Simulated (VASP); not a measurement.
Write the native input for VASP 6.6.1 that does the following.

```
Task                   : single point
Functional             : PBEsol
Dispersion             : D3(BJ)
Potentials or basis    : VASP PAW PBE potentials, release 64 (Sn_d, O)
Cutoff                 : 520 eV
k mesh                 : 12 × 12 × 4
Occupations            : gaussian, width 0.05 eV
Spin                   : no spin polarisation
Dipole correction      : no
Further INCAR settings : ALGO = Normal; EDIFF = 1e-06; NBANDS = 35
```

The structure of SnO2 lies in POSCAR:

```
SnO2
1.0
    3.2310136259      0.0000000000      0.0000000000
   -1.6155068130      2.7981398800      0.0000000000
    0.0000000000      0.0000000000     10.2823205925
Sn O
2 4
Direct
   -0.1948457596      0.0000000000      0.5000000000
    0.1948457596      0.0000000000      0.0000000000
    0.4690545010      0.3333333333      0.4003665319
    0.8642788324      0.3333333333      0.0996334681
    0.1357211676      0.6666666667      0.5996334681
    0.5309454990      0.6666666667      0.9003665319
```

This cell differs from its parent crystal: atoms displaced along a vibrational mode, the cell strained.

The input as run:

INCAR

```
SYSTEM = SnO2
PREC     = Accurate       ! precision mode
ENCUT    = 520            ! plane-wave cutoff, eV
EDIFF    = 1E-6           ! SCF threshold, eV
ISMEAR   = 0              ! smearing method
SIGMA    = 0.05           ! smearing width, eV
LREAL    = .False.        ! projectors in reciprocal space
LASPH    = .True.         ! aspherical terms in the spheres
NELM     = 60             ! most SCF steps
ALGO     = Normal         ! electronic algorithm
ISIF     = 2              ! what is computed and relaxed
LWAVE    = .False.        ! write WAVECAR
LCHARG   = .True.         ! write CHGCAR
GGA      = PS             ! functional
IVDW     = 12             ! dispersion correction
LELF     = .True.         ! ELF
LVHAR    = .True.       
NBANDS   = 35             ! bands
```

KPOINTS

```
Automatic mesh
0
Gamma
  12 12 4
  0 0 0
```

Potentials or basis: VASP PAW PBE potentials, release 64 (Sn_d, O).

Launch:

```sh
$ cat potpaw_PBE.64/Sn_d/POTCAR potpaw_PBE.64/O/POTCAR > POTCAR
$ mpirun -np 1 vasp_std > vasp.out
```

It gave:

The pressure is -6.3 GPa. The largest force is 0.434 eV/Å, the band gap on the k mesh is 1.97 eV (least direct gap 2.25 eV) and the dispersion energy per atom is -0.146 eV.

Caveat: the cell differs from its parent crystal (atoms displaced along a vibrational mode, the cell strained); the cell stands under tension; the PAW data sets were made with another functional, which shifts forces and pressure a little; spin-orbit coupling is left out, which moves the levels of the heavy elements.

It took 3 min on 1 thread of Intel(R) Xeon(R) Platinum 8559C (Emerald Rapids) (shared host), peak memory 0.44 GiB.
